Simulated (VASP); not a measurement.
# Sb (P4/mbm) in VASP: single point with PBE

Aim: the single point of Sb with PBE.

All numbers are computed with VASP 6.6.1; they aren't measurements. Logs are shortened: lines on timing, memory, paths and dates and some standing lists are left out, and cuts for length are marked.

### Step 1. The cell of the first run

The structure is tetragonal, space group P4/mbm (No. 127). The conventional cell has a = 9.536 Å, b = 9.536 Å, c = 2.984 Å, α = 90.00°, β = 90.00°, γ = 90.00°. Within 3.8 Å of Sb (site symmetry m) lie 6 Sb at 2.88 to 2.98 Å. Within 3.8 Å of Sb (site symmetry mmm) lie 6 Sb at 2.88 to 2.98 Å.

The cell was built from a structure type or drawn by symmetry, and may not be a known phase.

### Step 2. Single point, PBE

Contents of INCAR:

```
SYSTEM = Sb
PREC = Accurate ; ENCUT = 520
EDIFF = 1E-7 ; ISMEAR = 0
SIGMA = 0.1 ; LREAL = .FALSE.
LASPH = .TRUE. ; NELM = 100
ALGO = Fast ; ISIF = 2
LWAVE = .FALSE. ; LCHARG = .FALSE.
GGA = PE ; NBANDS = 36
```

Contents of KPOINTS:

```
regular mesh
0
G
  2 2 6
  0 0 0
```

Contents of POSCAR:

```
Sb
1.0
    9.5364568800      0.0000000000      0.0000000000
    0.0000000000      9.5364568800      0.0000000000
    0.0000000000      0.0000000000      2.9838452200
Sb
10
Direct
    0.2079447100      0.9242209000      0.0000000000
    0.0757791000      0.2079447100      0.0000000000
    0.4242209000      0.7079447100      0.0000000000
    0.9242209000      0.7920552900      0.0000000000
    0.5757791000      0.2920552900      0.0000000000
    0.2920552900      0.4242209000      0.0000000000
    0.7079447100      0.5757791000      0.0000000000
    0.7920552900      0.0757791000      0.0000000000
    0.0000000000      0.5000000000      0.0000000000
    0.5000000000      0.0000000000      0.0000000000
```

Potentials or basis: VASP PAW PBE potentials, release 64 (Sb).

On the command line:

```console
cat potpaw_PBE.64/Sb/POTCAR > POTCAR
mpirun -np 1 vasp_std > vasp.out
```

OUTCAR:

```text
SYSTEM = Sb
   PREC = Accurate
   ENCUT = 520
   EDIFF = 1E-7
   ISMEAR = 0
   LREAL = .FALSE.
   LASPH = .TRUE.
   NELM = 100
   ISIF = 2
   GGA = PE

 ion  position               nearest neighbor table
   1  0.208  0.924  0.000-  10 2.88   3 2.92   4 2.98   2 2.98
   2  0.076  0.208  0.000-   9 2.88   6 2.92   8 2.98   1 2.98
   3  0.424  0.708  0.000-  10 2.88   1 2.92   7 2.98   6 2.98
   4  0.924  0.792  0.000-   9 2.88   7 2.92   8 2.98   1 2.98
   5  0.576  0.292  0.000-  10 2.88   8 2.92   6 2.98   7 2.98
   6  0.292  0.424  0.000-   9 2.88   2 2.92   5 2.98   3 2.98
   7  0.708  0.576  0.000-   9 2.88   4 2.92   5 2.98   3 2.98
   8  0.792  0.076  0.000-  10 2.88   5 2.92   2 2.98   4 2.98
   9  0.000  0.500  0.000-   2 2.88   4 2.88   6 2.88   7 2.88
  10  0.500  0.000  0.000-   1 2.88   3 2.88   5 2.88   8 2.88

  LATTYP: Found a simple tetragonal cell.
 ALAT       =     9.5364568800
 C/A-ratio  =     0.3128882412

  Lattice vectors:

 A1 = (   9.5364568800,   0.0000000000,   0.0000000000)
 A2 = (   0.0000000000,   9.5364568800,   0.0000000000)
 A3 = (   0.0000000000,   0.0000000000,   2.9838452200)

Analysis of symmetry for initial positions (statically):
=====================================================================
 Subroutine PRICEL returns:
 Original cell was already a primitive cell.

 Routine SETGRP: Setting up the symmetry group for a
 simple tetragonal supercell.

 Subroutine GETGRP returns: Found 16 space group operations
 (whereof  8 operations were pure point group operations)
 out of a pool of 16 trial point group operations.

The static configuration has the point symmetry C_4h.
 The point group associated with its full space group is D_4h.

Analysis of symmetry for dynamics (positions and initial velocities):
=====================================================================
 Subroutine PRICEL returns:
 Original cell was already a primitive cell.

 Routine SETGRP: Setting up the symmetry group for a
 simple tetragonal supercell.

 Subroutine GETGRP returns: Found 16 space group operations
 (whereof  8 operations were pure point group operations)
 out of a pool of 16 trial point group operations.

The dynamic configuration has the point symmetry C_4h.
 The point group associated with its full space group is D_4h.

 Subroutine INISYM returns: Found 16 space group operations
 (whereof  8 operations are pure point group operations),
 and found     1 'primitive' translations

----------------------------------------------------------------------------------------

                                     Primitive cell

  volume of cell :     271.3628

  direct lattice vectors                    reciprocal lattice vectors
     9.536456880  0.000000000  0.000000000     0.104860748  0.000000000  0.000000000
     0.000000000  9.536456880  0.000000000     0.000000000  0.104860748  0.000000000
     0.000000000  0.000000000  2.983845220     0.000000000  0.000000000  0.335138027

  length of vectors
     9.536456880  9.536456880  2.983845220     0.104860748  0.104860748  0.335138027

  position of ions in fractional coordinates (direct lattice)
     0.207944710  0.924220900  0.000000000
     0.075779100  0.207944710  0.000000000
     0.424220900  0.707944710  0.000000000
     0.924220900  0.792055290  0.000000000
     0.575779100  0.292055290  0.000000000
     0.292055290  0.424220900  0.000000000
     0.707944710  0.575779100  0.000000000
     0.792055290  0.075779100  0.000000000
     0.000000000  0.500000000  0.000000000
     0.500000000  0.000000000  0.000000000

  ion indices of the primitive-cell ions
   primitive index   ion index
                 1           1
                 2           2
                 3           3
                 4           4
                 5           5
                 6           6
                 7           7
                 8           8
                 9           9
                10          10

----------------------------------------------------------------------------------------

 KPOINTS: regular mesh

Automatic generation of k-mesh.
 Grid dimensions read from file:
 generate k-points for:    2    2    6

 Generating k-lattice:

  Cartesian coordinates                     Fractional coordinates (reciprocal lattice)
     0.052430374  0.000000000  0.000000000     0.500000000  0.000000000  0.000000000
     0.000000000  0.052430374  0.000000000     0.000000000  0.500000000  0.000000000
     0.000000000  0.000000000  0.055856338     0.000000000  0.000000000  0.166666667

  Length of vectors
     0.052430374  0.052430374  0.055856338

  Shift w.r.t. Gamma in fractional coordinates (k-lattice)
     0.000000000  0.000000000  0.000000000

 Subroutine IBZKPT returns following result:
 ===========================================

 Found     12 irreducible k-points:

 Following reciprocal coordinates:
            Coordinates               Weight
  0.000000  0.000000  0.000000      1.000000
  0.500000  0.000000  0.000000      2.000000
  0.500000  0.500000  0.000000      1.000000
  0.000000  0.000000  0.166667      2.000000
  0.500000  0.000000  0.166667      4.000000
  0.500000  0.500000  0.166667      2.000000
  0.000000  0.000000  0.333333      2.000000
  0.500000  0.000000  0.333333      4.000000
  0.500000  0.500000  0.333333      2.000000
  0.000000  0.000000  0.500000      1.000000
  0.500000  0.000000  0.500000      2.000000
  0.500000  0.500000  0.500000      1.000000
   k-points           NKPTS =     12   k-points in BZ     NKDIM =     12   number of bands    NBANDS=     36
   number of dos      NEDOS =    301   number of ions     NIONS =     10
   total plane-waves  NPLWV = 124416
   dimension x,y,z NGX =    72 NGY =   72 NGZ =   24
   dimension x,y,z NGXF=   144 NGYF=  144 NGZF=   48
   ions per type =              10
   NGX,Y,Z   is equivalent  to a cutoff of  12.55, 12.55, 13.37 a.u.
   NGXF,Y,Z  is equivalent  to a cutoff of  25.10, 25.10, 26.74 a.u.
 SYSTEM =  Sb
   PREC   = accura    normal or accurate (medium, high low for compatibility)
   ISTART =      0    job   : 0-new  1-cont  2-samecut
   ICHARG =      2    charge: 1-file 2-atom 10-const
   ISPIN  =      1    spin polarized calculation?
   LNONCOLLINEAR =      F non collinear calculations
   LSORBIT =      F    spin-orbit coupling
   LASPH  =      T    aspherical Exc in radial PAW
   ENCUT  =  520.0 eV  38.22 Ry    6.18 a.u.  17.73 17.73  5.55*2*pi/ulx,y,z
   NELM   =    100;   NELMIN=  2; NELMDL= -5     # of ELM steps
   EDIFF  = 0.1E-06   stopping-criterion for ELM
   LREAL  =      F    real-space projection
   EDIFFG = 0.1E-05   stopping-criterion for IOM
   NSW    =      0    number of steps for IOM
   IBRION =     -1    ionic relax: 0-MD 1-quasi-New 2-CG
   NFREE  =      0    steps in history (QN), initial steepest desc. (CG)
   ISIF   =      2    stress and relaxation
   ISYM   =      2    0-nonsym 1-usesym 2-fastsym
   POTIM  = 0.5000    time-step for ionic-motion
   TEBEG  =    0.0;   TEEND  =   0.0 temperature during run
   PSTRESS=    0.0 pullay stress
   NELECT =      50.0000    total number of electrons
   NUPDOWN=      -1.0000    fix difference up-down
   EMIN   =  10.00;   EMAX   =-10.00  energy-range for DOS
   EFERMI =   0.00;   METHOD = LEGACY
   ISMEAR =     0;   SIGMA  =   0.10  broadening in eV -4-tet -1-fermi 0-gaus
   EFERMI_NEDOS =   21; number of points for ismear=-14 and -15
   IALGO  =     68    algorithm
   IMIX   =      4    mixing-type and parameters
     AMIX     =   0.40;   BMIX     =  1.00
     AMIX_MAG =   1.60;   BMIX_MAG =  1.00
  volume/ion in A,a.u.               =      27.14       183.12
  Fermi-wavevector in a.u.,A,eV,Ry     =   0.931568  1.760409 11.807401  0.867820
  Thomas-Fermi vector in A             =   2.058075
   LORBIT       =      0    0 simple, 1 ext, 2 COOP (PROOUT), +10 PAW based schemes
   GGA     = PE    functional components
   LHFCALC =     F    Hartree Fock is set to
   AEXX    =    0.0000 exact exchange contribution
   IVDW    =     0    specifies the selected vdW correction
   LEPSILON=     F    determine dielectric tensor
   LRPA    =     F    only Hartree local field effects (RPA)
 non-spin polarized calculation
 RMM-DIIS sequential band-by-band and
 Gauss-broadening in eV      SIGMA  =   0.10
  energy-cutoff  :      520.00
  volume of cell :      271.36
 maximum number of plane-waves:      7363
 NGX is ok and might be reduce to    72
   NGX = 35   NGY = 35   NGZ = 11

 number of electron      50.0000009 magnetization

 Free energy of the ion-electron system (eV)
  ---------------------------------------------------
  ext. energy  EPLUGINS =         0.00000000
  ---------------------------------------------------
  free energy    TOTEN  =       -37.90055805 eV

  energy without entropy =      -37.83380163  energy(sigma->0) =      -37.86717984

 E-fermi :   8.4739     XC(G=0):  -9.9418

 val. band max:        8.4694732083   @ k =   0.5000   0.5000   0.1667
 cond. band min:       8.4856710580   @ k =   0.5000   0.0000   0.3333
 fundamental gap:      0.0161978496
 Fermi energy:         8.4739148302

 k-point     1 :       0.0000    0.0000    0.0000
  band No.  band energies     occupation
      1      -5.1375      2.00000
      2      -4.1840      2.00000
      3      -3.6066      2.00000
      4      -3.6066      2.00000
      5      -3.3951      2.00000
      6      -2.0100      2.00000
[... 28 lines left out ...]
     35      13.3238      0.00000
     36      13.4472      0.00000

 k-point     2 :       0.5000    0.0000    0.0000
  band No.  band energies     occupation
      1      -4.7835      2.00000
      2      -4.7835      2.00000
      3      -3.6924      2.00000
      4      -3.6924      2.00000
      5      -2.6778      2.00000
      6      -2.6778      2.00000
[... 28 lines left out ...]
     35      13.2255      0.00000
     36      13.2255      0.00000
[... 349 lines left out ...]
     35      11.2421      0.00000
     36      11.2421      0.00000

 k-point    12 :       0.5000    0.5000    0.5000
  band No.  band energies     occupation
      1      -1.7510      2.00000
      2      -1.7510      2.00000
      3      -1.3691      2.00000
      4      -1.3691      2.00000
      5       1.3609      2.00000
      6       1.3609      2.00000
[... 28 lines left out ...]
     35      11.0841      0.00000
     36      11.0851      0.00000

------------------------ aborting loop because EDIFF is reached ----------------------------------------

  FORCE on cell =-STRESS in cart. coord.  units (eV):
  Direction    XX          YY          ZZ          XY          YZ          ZX
  --------------------------------------------------------------------------------------
  -------------------------------------------------------------------------------------
  Total       24.9635622     24.9635622     16.7117706      0.0000000     -0.0000000      0.0000000
  in kB      147.3895696    147.3895696     98.6694389      0.0000000     -0.0000000      0.0000000
  external PRESSURE =     131.1495260 kB  Pullay stress =       0.0000000 kB

 VOLUME and BASIS-vectors are now :
 -----------------------------------------------------------------------------
  energy-cutoff  :      520.00
  volume of cell :      271.36
      direct lattice vectors                 reciprocal lattice vectors
     9.536456880  0.000000000  0.000000000     0.104860748  0.000000000  0.000000000
     0.000000000  9.536456880  0.000000000     0.000000000  0.104860748  0.000000000
     0.000000000  0.000000000  2.983845220     0.000000000  0.000000000  0.335138027

 POSITION                                       TOTAL-FORCE (eV/Angst)
 -----------------------------------------------------------------------------------
      1.98306      8.81379      0.00000        -0.845219      0.013020      0.000000
      0.72266      1.98306      0.00000        -0.013020     -0.845219      0.000000
      4.04556      6.75128      0.00000         0.013020     -0.845219      0.000000
      8.81379      7.55340      0.00000         0.013020      0.845219     -0.000000
      5.49089      2.78517      0.00000        -0.013020      0.845219     -0.000000
      2.78517      4.04556      0.00000         0.845219      0.013020      0.000000
      6.75128      5.49089      0.00000        -0.845219     -0.013020     -0.000000
      7.55340      0.72266      0.00000         0.845219     -0.013020     -0.000000
      0.00000      4.76823      0.00000         0.000000      0.000000      0.000000
      4.76823      0.00000      0.00000         0.000000      0.000000      0.000000
 -----------------------------------------------------------------------------------
    total drift:                                0.000000      0.000000      0.000000

  FREE ENERGIE OF THE ION-ELECTRON SYSTEM (eV)
  ---------------------------------------------------
  free  energy   TOTEN  =       -37.9005580521 eV

  energy  without entropy=      -37.8338016350  energy(sigma->0) =      -37.86717984
```

Run time: 82 s. Hardware: 1 thread of Intel Xeon Platinum 8488C (Sapphire Rapids), shared host; peak memory 0.38 GiB.

What came out:

| Property | Result |
| --- | --- |
| Free energy | -37.9006 eV |
| Pressure | 13.1 GPa |
| Largest force | 0.845 eV/Å |
| Band gap on the k mesh | zero (bands 25 and 26 overlap by 4.58 eV) |

Forces on the atoms (eV/Å):
```
Sb  -0.845  0.013  0.000
Sb  -0.013 -0.845  0.000
Sb   0.013 -0.845  0.000
Sb   0.013  0.845  0.000
Sb  -0.013  0.845  0.000
Sb   0.845  0.013  0.000
Sb  -0.845 -0.013  0.000
Sb   0.845 -0.013  0.000
Sb   0.000  0.000  0.000
Sb   0.000  0.000  0.000
```

Levels at points of the mesh, in eV from the Fermi level:
```tsv
k point	band 23	band 24	band 25	band 26	band 27	band 28
(0.00, 0.00, 0.00)	0.79	0.91	1.78	2.83	2.91	2.91
(0.50, 0.00, 0.00)	0.11	0.11	2.77	2.77	3.27	3.27
(0.50, 0.50, 0.00)	-0.27	-0.27	2.18	2.18	2.66	2.66
(0.00, 0.00, 0.50)	-2.51	-1.74	-1.72	-1.72	-1.12	-0.23
(0.50, 0.00, 0.50)	-2.36	-2.36	-1.51	-1.51	-0.18	-0.18
(0.50, 0.50, 0.50)	-2.52	-2.52	-1.81	-1.81	0.70	0.70
```

Caveat: the cell stands under pressure; spin-orbit coupling is left out, which moves the levels of the heavy elements.
